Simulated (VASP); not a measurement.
Input of a VASP 6.6.1 run:

INCAR

```
SYSTEM = Ta
ALGO = Normal
EDIFF = 1E-6
ENCUT = 520
GGA = PE
ISIF = 2
ISMEAR = -1
LASPH = .TRUE.
LCHARG = .TRUE.
LELF = .TRUE.
LREAL = .FALSE.
LVHAR = .TRUE.
LWAVE = .FALSE.
NBANDS = 12
NELM = 60
PREC = Accurate
SIGMA = 0.05
```

KPOINTS

```
k-points
0
G
  14 14 14
  0 0 0
```

File POSCAR:

```
Ta
1.0
    0.0000000000      2.0685896790      2.0685896790
    2.0685896790      0.0000000000      2.0685896790
    2.0685896790      2.0685896790      0.0000000000
Ta
1
Direct
    0.0000000000      0.0000000000      0.0000000000
```

Potentials or basis: VASP PAW PBE potentials, release 64 (Ta_pv).

Command:

```bash
$ cat potpaw_PBE.64/Ta_pv/POTCAR > POTCAR
$ mpirun -np 1 vasp_std > vasp.out
```

Question: Predict the pressure.

Answer: 13.2 GPa.

The PBE single point behind this needed 22 s of wall time on one MPI rank of AMD EPYC 7R43 (Zen 3). The host was shared, so the time is rough.
